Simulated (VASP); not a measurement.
A run of VASP 6.6.1 is set up as follows.

The input INCAR:

```
PREC = Accurate
ENCUT = 520
EDIFF = 1E-6
ISMEAR = 0
SIGMA = 0.1
LREAL = F
LASPH = T
NELM = 60
ALGO = Normal
ISIF = 2
LWAVE = F
LCHARG = F
LDIPOL = T
IDIPOL = 3
DIPOL = 0.5 0.5 0.500
GGA = PS
IBRION = 2
NSW = 90
EDIFFG = -0.03
KPAR = 2
```

Contents of KPOINTS:

```
regular mesh
0
Gamma
  12 12 1
```

POSCAR

```
Ag
1.0
    2.8709531736      0.0000000000      0.0000000000
   -1.4354765868      2.4863183814      0.0000000000
    0.0000000000      0.0000000000     33.3416030480
Ag
8
Selective dynamics
Direct
    0.3333333333      0.6666666667      0.2549367524  F F F
    0.0000000000      0.0000000000      0.3249548231  F F F
    0.6666666667      0.3333333333      0.3949728939  F F F
    0.0000000000      0.0000000000      0.4649909646  F F F
    0.3333333333      0.6666666667      0.5350090354  T T T
    0.0000000000      0.0000000000      0.6050271061  T T T
    0.6666666667      0.3333333333      0.6750451769  T T T
    0.0000000000      0.0000000000      0.7450632476  T T T
```

Potentials or basis: VASP PAW PBE potentials, release 64 (Ag).

Launch:

```console
$ cat potpaw_PBE.64/Ag/POTCAR > POTCAR
$ mpirun -np 2 vasp_std > vasp.out
```

Problem. Predict the band gap on the k mesh.

Solution. Zero (bands 44 and 45 overlap by 6.46 eV).

Problem. What does it give for the energy gained by relaxing?

Solution. 0.1 meV/atom.

Final structure:
```
Ag
1.0
     2.87095    0.00000    0.00000
    -1.43548    2.48632    0.00000
     0.00000    0.00000   33.34160
Ag
8
Direct
  0.33333 0.66667 0.25494
  0.00000 0.00000 0.32495
  0.66667 0.33333 0.39497
  0.00000 0.00000 0.46499
  0.33333 0.66667 0.53523
  0.00000 0.00000 0.60518
  0.66667 0.33333 0.67480
  0.00000 0.00000 0.74501
```

Time and hardware: the PBEsol relaxation behind this (8 atoms in its input) needed 4.8 min (wall time) on 2 MPI ranks of Intel Xeon 6975P-C (Granite Rapids). The host was shared with other jobs, which can slow a run.
